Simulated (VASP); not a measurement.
# ZnS (R3m) in VASP: single point with r2SCAN

Aim: the single point of ZnS with r2SCAN.

All numbers are computed with VASP 6.6.1; they aren't measurements. Logs are shortened: lines on timing, memory, paths and dates and some standing lists are left out, and cuts for length are marked.

## Step 1: The cell of the first run

The structure is trigonal, space group R3m (No. 160). The conventional cell has a = 3.845 Å, b = 3.845 Å, c = 28.342 Å, α = 90.00°, β = 90.00°, γ = 120.00°. Zn (site symmetry 3m) has 4 S at 2.36 Å within 3.1 Å. Within 3.1 Å of Zn (site symmetry 3m) lie 4 S at 2.36 Å. Within 3.1 Å of Zn (site symmetry 3m) lie 4 S at 2.36 Å. Within 3.1 Å of S (site symmetry 3m) lie 4 Zn at 2.36 Å. S (site symmetry 3m) has 4 Zn at 2.36 Å within 3.1 Å. S (site symmetry 3m) has 4 Zn at 2.36 Å within 3.1 Å.

## Step 2: Single point, r2SCAN (20.16 Å³/atom)

POSCAR reads:

```
ZnS
1.0
    1.9223117153      1.1098471863      9.4474874324
   -1.9223117153      1.1098471863      9.4474874324
    0.0000000000     -2.2196943726      9.4474874324
Zn S
3 3
Direct
    0.9999752231      0.9999752231      0.9999752231
    0.2222749271      0.2222749271      0.2222749271
    0.4445585041      0.4445585041      0.4445585041
    0.0832701740      0.0832701740      0.0832701740
    0.5278391409      0.5278391409      0.5278391409
    0.3054080309      0.3054080309      0.3054080309
```

INCAR.step1 reads:

```
ALGO = Normal
EDIFF = 1E-5
ENCUT = 610
GGA = PE
GGA_COMPAT = F
ISMEAR = 0
KPAR = 8
LASPH = T
LCHARG = F
LREAL = F
LWAVE = T
NBANDS = 36
NELM = 120
PREC = Accurate
SIGMA = 0.01
```

INCAR.step2 reads:

```
ALGO = Normal
EDIFF = 1E-6
ENCUT = 610
GGA_COMPAT = F
ISIF = 2
ISMEAR = 0
ISTART = 1
KPAR = 8
LASPH = T
LCHARG = F
LMIXTAU = T
LREAL = F
LWAVE = F
METAGGA = R2SCAN
NBANDS = 36
NELM = 120
PREC = Accurate
SIGMA = 0.01
```

KPOINTS reads:

```
k-points
0
Gamma
  6 6 6
```

Potentials or basis: VASP PAW PBE potentials, release 64 (Zn, S).

Command:

```sh
$ cat potpaw_PBE.64/Zn/POTCAR potpaw_PBE.64/S/POTCAR > POTCAR
$ cp INCAR.step1 INCAR
$ mpirun -np 8 vasp_std > vasp.out
$ cp INCAR.step2 INCAR
$ mpirun -np 8 vasp_std > vasp.out
```

OUTCAR:

```text
EDIFF = 1E-6
   ENCUT = 610
   ISIF = 2
   ISMEAR = 0
   ISTART = 1
   LASPH = T
   LREAL = F
   METAGGA = R2SCAN
   NELM = 120
   PREC = Accurate

 ion  position               nearest neighbor table
   1  1.000  1.000  1.000-   6 2.36   6 2.36   6 2.36   4 2.36
   2  0.222  0.222  0.222-   5 2.36   5 2.36   5 2.36   6 2.36
   3  0.445  0.445  0.445-   4 2.36   4 2.36   4 2.36   5 2.36
   4  0.083  0.083  0.083-   3 2.36   3 2.36   3 2.36   1 2.36
   5  0.528  0.528  0.528-   2 2.36   2 2.36   2 2.36   3 2.36
   6  0.305  0.305  0.305-   2 2.36   1 2.36   1 2.36   1 2.36

  LATTYP: Found a trigonal (rhomboedric) cell.
 ALAT       =     9.7047442982
 COS(alpha) =     0.9215289566

  Lattice vectors:

 A1 = (   1.9223117153,   1.1098471863,   9.4474874324)
 A2 = (  -1.9223117153,   1.1098471863,   9.4474874324)
 A3 = (   0.0000000000,  -2.2196943726,   9.4474874324)

Analysis of symmetry for initial positions (statically):
=====================================================================
 Subroutine PRICEL returns:
 Original cell was already a primitive cell.

 Routine SETGRP: Setting up the symmetry group for a
 trigonal (rhombohedral) supercell.

 Subroutine GETGRP returns: Found  6 space group operations
 (whereof  6 operations were pure point group operations)
 out of a pool of 12 trial point group operations.

The static configuration has the point symmetry C_3v.

Analysis of symmetry for dynamics (positions and initial velocities):
=====================================================================
 Subroutine PRICEL returns:
 Original cell was already a primitive cell.

 Routine SETGRP: Setting up the symmetry group for a
 trigonal (rhombohedral) supercell.

 Subroutine GETGRP returns: Found  6 space group operations
 (whereof  6 operations were pure point group operations)
 out of a pool of 12 trial point group operations.

The dynamic configuration has the point symmetry C_3v.

 Subroutine INISYM returns: Found  6 space group operations
 (whereof  6 operations are pure point group operations),
 and found     1 'primitive' translations

----------------------------------------------------------------------------------------

                                     Primitive cell

  volume of cell :     120.9357

  direct lattice vectors                    reciprocal lattice vectors
     1.922311715  1.109847186  9.447487432     0.260103497  0.150170824  0.035282750
    -1.922311715  1.109847186  9.447487432    -0.260103497  0.150170824  0.035282750
     0.000000000 -2.219694373  9.447487432     0.000000000 -0.300341648  0.035282750

  length of vectors
     9.704744298  9.704744298  9.704744298     0.302406974  0.302406974  0.302406974

  position of ions in fractional coordinates (direct lattice)
     0.999975223  0.999975223  0.999975223
     0.222274927  0.222274927  0.222274927
     0.444558504  0.444558504  0.444558504
     0.083270174  0.083270174  0.083270174
     0.527839141  0.527839141  0.527839141
     0.305408031  0.305408031  0.305408031

  ion indices of the primitive-cell ions
   primitive index   ion index
                 1           1
                 2           2
                 3           3
                 4           4
                 5           5
                 6           6

----------------------------------------------------------------------------------------

 KPOINTS: k-points

Automatic generation of k-mesh.
 Grid dimensions read from file:
 generate k-points for:    6    6    6

 Generating k-lattice:

  Cartesian coordinates                     Fractional coordinates (reciprocal lattice)
     0.043350583  0.025028471  0.005880458     0.166666667  0.000000000  0.000000000
    -0.043350583  0.025028471  0.005880458     0.000000000  0.166666667  0.000000000
     0.000000000 -0.050056941  0.005880458     0.000000000  0.000000000  0.166666667

  Length of vectors
     0.050401162  0.050401162  0.050401162

  Shift w.r.t. Gamma in fractional coordinates (k-lattice)
     0.000000000  0.000000000  0.000000000

 Subroutine IBZKPT returns following result:
 ===========================================

 Found     32 irreducible k-points:

 Following reciprocal coordinates:
            Coordinates               Weight
  0.000000  0.000000  0.000000      1.000000
  0.166667  0.000000  0.000000      6.000000
  0.333333  0.000000 -0.000000      6.000000
  0.500000  0.000000 -0.000000      3.000000
  0.166667  0.166667 -0.000000      6.000000
  0.333333  0.166667 -0.000000     12.000000
[... 16 lines left out ...]
  0.500000  0.500000  0.166667      6.000000
 -0.333333  0.500000  0.166667     12.000000
 [... further k-points ...]
   k-points           NKPTS =     32   k-points in BZ     NKDIM =     32   number of bands    NBANDS=     36
   number of dos      NEDOS =    301   number of ions     NIONS =      6
   total plane-waves  NPLWV = 512000
   dimension x,y,z NGX =    80 NGY =   80 NGZ =   80
   dimension x,y,z NGXF=   160 NGYF=  160 NGZF=  160
   ions per type =               3   3
   NGX,Y,Z   is equivalent  to a cutoff of  13.70, 13.70, 13.70 a.u.
   NGXF,Y,Z  is equivalent  to a cutoff of  27.41, 27.41, 27.41 a.u.
 SYSTEM =  unknown system
   PREC   = accura    normal or accurate (medium, high low for compatibility)
   ISTART =      1    job   : 0-new  1-cont  2-samecut
   ICHARG =      0    charge: 1-file 2-atom 10-const
   ISPIN  =      1    spin polarized calculation?
   LNONCOLLINEAR =      F non collinear calculations
   LSORBIT =      F    spin-orbit coupling
   LASPH  =      T    aspherical Exc in radial PAW
   ENCUT  =  610.0 eV  44.83 Ry    6.70 a.u.  19.54 19.54 19.54*2*pi/ulx,y,z
   NELM   =    120;   NELMIN=  2; NELMDL=  0     # of ELM steps
   EDIFF  = 0.1E-05   stopping-criterion for ELM
   LREAL  =      F    real-space projection
   EDIFFG = 0.1E-04   stopping-criterion for IOM
   NSW    =      0    number of steps for IOM
   IBRION =     -1    ionic relax: 0-MD 1-quasi-New 2-CG
   NFREE  =      0    steps in history (QN), initial steepest desc. (CG)
   ISIF   =      2    stress and relaxation
   ISYM   =      2    0-nonsym 1-usesym 2-fastsym
   POTIM  = 0.5000    time-step for ionic-motion
   TEBEG  =    0.0;   TEEND  =   0.0 temperature during run
   PSTRESS=    0.0 pullay stress
   NELECT =      54.0000    total number of electrons
   NUPDOWN=      -1.0000    fix difference up-down
   EMIN   =  10.00;   EMAX   =-10.00  energy-range for DOS
   EFERMI =   0.00;   METHOD = LEGACY
   ISMEAR =     0;   SIGMA  =   0.01  broadening in eV -4-tet -1-fermi 0-gaus
   EFERMI_NEDOS =   21; number of points for ismear=-14 and -15
   IALGO  =     38    algorithm
   IMIX   =      4    mixing-type and parameters
     AMIX     =   0.40;   BMIX     =  1.00
     AMIX_MAG =   1.60;   BMIX_MAG =  1.00
  volume/ion in A,a.u.               =      20.16       136.02
  Fermi-wavevector in a.u.,A,eV,Ry     =   1.251280  2.364577 21.302670  1.565702
  Thomas-Fermi vector in A             =   2.385235
   LORBIT       =      0    0 simple, 1 ext, 2 COOP (PROOUT), +10 PAW based schemes
   METAGGA = R2SCAN    functional components
   LHFCALC =     F    Hartree Fock is set to
   AEXX    =    0.0000 exact exchange contribution
   IVDW    =     0    specifies the selected vdW correction
   LEPSILON=     F    determine dielectric tensor
   LRPA    =     F    only Hartree local field effects (RPA)
 non-spin polarized calculation
 Gauss-broadening in eV      SIGMA  =   0.01
  energy-cutoff  :      610.00
  volume of cell :      120.94
 maximum number of plane-waves:      4166
 NGX is ok and might be reduce to    80

 number of electron      54.0000001 magnetization

 Free energy of the ion-electron system (eV)
  ---------------------------------------------------
  ext. energy  EPLUGINS =         0.00000000
  ---------------------------------------------------
  free energy    TOTEN  =       -56.56626804 eV

  energy without entropy =      -56.56626804  energy(sigma->0) =      -56.56626804

 E-fermi :   1.7423     XC(G=0): -10.1703

 val. band max:        1.6451191403   @ k =   0.0000   0.0000   0.0000
 cond. band min:       4.2694355350   @ k =   0.0000   0.0000   0.0000
 fundamental gap:      2.6243163947
 Fermi energy:         1.7422690644

 k-point     1 :       0.0000    0.0000    0.0000
  band No.  band energies     occupation
      1     -11.8941      2.00000
      2     -11.2488      2.00000
      3     -11.2394      2.00000
      4      -4.7776      2.00000
      5      -4.7695      2.00000
      6      -4.7695      2.00000
[... 28 lines left out ...]
     35       9.0653      0.00000
     36       9.5050      0.00000

 k-point     2 :       0.1667    0.0000    0.0000
  band No.  band energies     occupation
      1     -11.7129      2.00000
      2     -11.1643      2.00000
      3     -11.0782      2.00000
      4      -4.7734      2.00000
      5      -4.7452      2.00000
      6      -4.7347      2.00000
[... 28 lines left out ...]
     35       9.1337      0.00000
     36       9.8280      0.00000

 k-point     3 :       0.3333    0.0000   -0.0000
  band No.  band energies     occupation
      1     -11.2831      2.00000
      2     -10.9174      2.00000
      3     -10.8237      2.00000
      4      -4.7555      2.00000
      5      -4.7180      2.00000
      6      -4.6771      2.00000
[... 28 lines left out ...]
     35       9.9801      0.00000
     36      10.5632      0.00000
[... 742 lines left out ...]
 k-point    23 :       0.5000    0.5000    0.1667
  band No.  band energies     occupation
      1     -11.1947      2.00000
      2     -11.1045      2.00000
      3     -10.7250      2.00000
      4      -4.7752      2.00000
      5      -4.7155      2.00000
      6      -4.6689      2.00000
[... 28 lines left out ...]
     35      10.0365      0.00000
     36      10.1058      0.00000

 k-point    24 :      -0.3333    0.5000    0.1667
  band No.  band energies     occupation
      1     -10.9272      2.00000
      2     -10.9190      2.00000
      3     -10.6769      2.00000
      4      -4.7164      2.00000
      5      -4.6634      2.00000
      6      -4.6366      2.00000
[... 28 lines left out ...]
     35       9.7128      0.00000
     36      10.8721      0.00000

 [... further k-points ...]

------------------------ aborting loop because EDIFF is reached ----------------------------------------

  FORCE on cell =-STRESS in cart. coord.  units (eV):
  Direction    XX          YY          ZZ          XY          YZ          ZX
  --------------------------------------------------------------------------------------
  -------------------------------------------------------------------------------------
  Total       -1.5866572     -1.5866572     -1.6376041      0.0000000      0.0000000      0.0000000
  in kB      -21.0203096    -21.0203096    -21.6952631      0.0000000      0.0000000      0.0000000
  external PRESSURE =     -21.2452941 kB  Pullay stress =       0.0000000 kB

 VOLUME and BASIS-vectors are now :
 -----------------------------------------------------------------------------
  energy-cutoff  :      610.00
  volume of cell :      120.94
      direct lattice vectors                 reciprocal lattice vectors
     1.922311715  1.109847186  9.447487432     0.260103497  0.150170824  0.035282750
    -1.922311715  1.109847186  9.447487432    -0.260103497  0.150170824  0.035282750
     0.000000000 -2.219694373  9.447487432     0.000000000 -0.300341648  0.035282750

 POSITION                                       TOTAL-FORCE (eV/Angst)
 -----------------------------------------------------------------------------------
      0.00000      0.00000     28.34176         0.000000     -0.000000      0.017769
      0.00000      0.00000      6.29982         0.000000      0.000000     -0.008648
      0.00000      0.00000     12.59988         0.000000     -0.000000     -0.012972
      0.00000      0.00000      2.36008         0.000000     -0.000000      0.002830
      0.00000      0.00000     14.96026         0.000000     -0.000000     -0.000857
      0.00000      0.00000      8.65602         0.000000     -0.000000      0.001877
 -----------------------------------------------------------------------------------
    total drift:                               -0.000000      0.000000     -0.001520

  FREE ENERGIE OF THE ION-ELECTRON SYSTEM (eV)
  ---------------------------------------------------
  free  energy   TOTEN  =       -56.5662680424 eV

  energy  without entropy=      -56.5662680424  energy(sigma->0) =      -56.56626804
```

It took 8.6 min on 8 MPI ranks of Intel Xeon Platinum 8488C (Sapphire Rapids), shared host; peak memory 1.2 GiB.

What came out:

```yaml
Free_energy: -56.5663 eV
Pressure: -2.1 GPa
Largest_force: 0.018 eV/Å
Band_gap_on_the_k_mesh: 2.62 eV
```

Forces in eV/Å, atoms in the order of the input:
```
Zn   0.000  0.000  0.018
Zn   0.000  0.000 -0.009
Zn   0.000  0.000 -0.013
S    0.000  0.000  0.003
S    0.000  0.000 -0.001
S    0.000  0.000  0.002
```

Levels at points of the mesh, in eV from the valence-band top:
```tsv
k point	band 24	band 25	band 26	band 27	band 28	band 29	band 30	band 31
(0.00, 0.00, 0.00)	-0.67	-0.05	0.00	0.00	2.62	3.78	3.93	6.84
(0.50, 0.00, 0.00)	-1.91	-1.90	-1.27	-0.87	3.75	4.31	4.47	5.30
(0.50, 0.50, 0.00)	-1.82	-1.25	-1.24	-1.24	3.76	4.05	4.71	5.34
(0.50, 0.50, 0.50)	-0.24	-0.24	-0.23	-0.23	3.63	3.71	3.85	6.75
```

Caveat: the PAW data sets were made with another functional, which shifts forces and pressure a little. A k mesh can miss the band edges.
